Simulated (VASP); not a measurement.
Wanted: the native input for a VASP 6.6.1 run.

```yaml
Task: single point
Functional: r2SCAN
Potentials_or_basis: VASP PAW PBE potentials, release 64 (Ga_d, N)
Cutoff: 660 eV
k_mesh: 6 × 6 × 6
Occupations: fermi-dirac, width 0.2 eV
Spin: no spin polarisation
Dipole_correction: no
Further_INCAR_settings: ALGO = Normal; EDIFF = 1e-06; NBANDS = 16
```

The system is GaN.

```
CELL_PARAMETERS angstrom
2.69555 0.00000 0.00000
0.00000 2.69555 0.00000
0.00000 0.00000 2.69555
ATOMIC_POSITIONS crystal
Ga 0.00000 0.00000 0.00000
N 0.50000 0.50000 0.50000
```

One way to write it, as run:

POSCAR

```
GaN
1.0
    2.6955546006      0.0000000000      0.0000000000
    0.0000000000      2.6955546006      0.0000000000
    0.0000000000      0.0000000000      2.6955546006
Ga N
1 1
Direct
    0.0000000000      0.0000000000      0.0000000000
    0.5000000000      0.5000000000      0.5000000000
```

INCAR.step1

```
SYSTEM = GaN
  PREC = Accurate
  ENCUT = 660
  ISMEAR = -1
  SIGMA = 0.2
  LREAL = .FALSE.
  LASPH = .TRUE.
  NELM = 120
  NBANDS = 16
  GGA = PE
  ALGO = Normal
  EDIFF = 1E-5
  LWAVE = .TRUE.
  LCHARG = .FALSE.
  GGA_COMPAT = .FALSE.
```

INCAR.step2

```
SYSTEM = GaN
  PREC = Accurate
  ENCUT = 660
  EDIFF = 1E-6
  ISMEAR = -1
  SIGMA = 0.2
  LREAL = .FALSE.
  LASPH = .TRUE.
  NELM = 120
  ALGO = Normal
  ISIF = 2
  LWAVE = .FALSE.
  LCHARG = .FALSE.
  METAGGA = R2SCAN
  LMIXTAU = .TRUE.
  NBANDS = 16
  ISTART = 1
  GGA_COMPAT = .FALSE.
```

KPOINTS

```
regular mesh
0
G
  6 6 6
  0 0 0
```

Potentials or basis: VASP PAW PBE potentials, release 64 (Ga_d, N).

The run is started by

```console
$ cat potpaw_PBE.64/Ga_d/POTCAR potpaw_PBE.64/N/POTCAR > POTCAR
$ cp INCAR.step1 INCAR
$ mpirun -np 1 vasp_std > vasp.out
$ cp INCAR.step2 INCAR
$ mpirun -np 1 vasp_std > vasp.out
```

Results of the run:

```
Pressure               : 1.8 GPa
Band gap on the k mesh : zero (bands 9 and 10 overlap by 1.48 eV)
```

Caveat: the k points lie up to 0.39 Å⁻¹ apart, too coarse for converged energies and pressures of a metal; the structure was generated, so it needn't be the stable form of GaN; the PAW data sets were made with another functional, which shifts forces and pressure a little.

Run time: 56 s on 1 thread of Intel Xeon 8259CL, on a shared host, peak memory 0.15 GiB.
